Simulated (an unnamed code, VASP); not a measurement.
## BAs in VASP and in the unnamed code

```
B As
1.0
     0.00000    2.38051    2.41617
     2.38051    0.00000    2.41617
     2.38051    2.38051    0.00000
B As
1 1
Direct
  0.00000 0.00000 0.00000
  0.25000 0.25000 0.25000
```

Alike in both runs: task single point; functional PBE; k mesh 8 × 8 × 8; no spin polarisation.

```csv
,VASP,unnamed code
version,VASP 6.6.1,unnamed code
potentials or method,"VASP PAW PBE potentials, release 64 (B, As)","scalar-relativistic, plane waves, PAW"
plane-wave cutoff (eV),500,420
occupations,"gaussian, width 0.01 eV",fixed
valence electrons in the cell,8,18
```

|  | VASP | unnamed code | unnamed code less VASP |
| --- | --- | --- | --- |
| gap on the k mesh at the Fermi level (eV) | 1.08 | 1.09 | +0.009 |
| least direct gap on the mesh (eV) | 3.19 | 3.19 | +0.003 |

VASP's potentials hold 8 valence electrons a cell and the unnamed code's 18, so a difference there can come from the potentials and not from the codes.

Cost of the runs:

|  | VASP | unnamed code |
| --- | --- | --- |
| wall time | not given | 4.4 s |
| run on | 1 core | 3 threads |
| processor | Intel Xeon 8259CL | Intel Xeon at 2.6 GHz (Ice Lake) |
| launch command | `mpirun -np 1 vasp_std > vasp.out` | `dft run input.yaml --threads 3 --pin off --max-ram 6144MiB --backend cpu --events-out ev --progress --plain --runs-dir out` |

Each run was timed once on a shared host, so it is rough. A time includes anything else that the run computed. The unnamed code was a development build.
